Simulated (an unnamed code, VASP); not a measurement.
InP in VASP and in the unnamed code

```xyz
2
Lattice="-0.0238 2.9855 3.0093 2.9855 -0.0238 3.0093 2.9617 2.9617 0.0000" Properties=species:S:1:pos:R:3 pbc="T T T"
In    0.0000    0.0000    0.0000
P     1.4808    1.4808    1.5047
```

Change from the starting cell: strained cell.

Alike in both runs: task relaxation of the atoms; functional PBE; k mesh 10 × 10 × 10; occupations gaussian, width 0.02 eV; no spin polarisation.

|  | VASP | unnamed code |
| --- | --- | --- |
| version | VASP 6.6.1 | unnamed code |
| potentials or method | VASP PAW PBE potentials, release 64 (In_d, P), cutoff 450 eV | scalar-relativistic, plane waves, PAW |
| valence electrons in the cell | 18 | 18 |

VASP gave:

- gap on the k mesh at the Fermi level, each at its own relaxed structure (eV): 0.30

Task: Estimate the unnamed code's values.

Result: gap on the k mesh at the Fermi level, each at its own relaxed structure (eV): 0.31.

The unnamed code's warnings: stress scf threshold loose.

Cost of the runs:

- unnamed code: 14 s of wall time on 4 threads of an Intel Xeon Platinum 8259CL (Skylake/Cascade Lake), started by `dft run input.yaml --threads 4 --pin off --max-ram 8192MiB --backend cpu --events-out ev --progress --plain --runs-dir out`.

Each run was timed once on a shared host, so it is rough. The unnamed code's time covers its whole relaxation, of 4 steps. The unnamed code was a development build. These times show the scale of the cost.
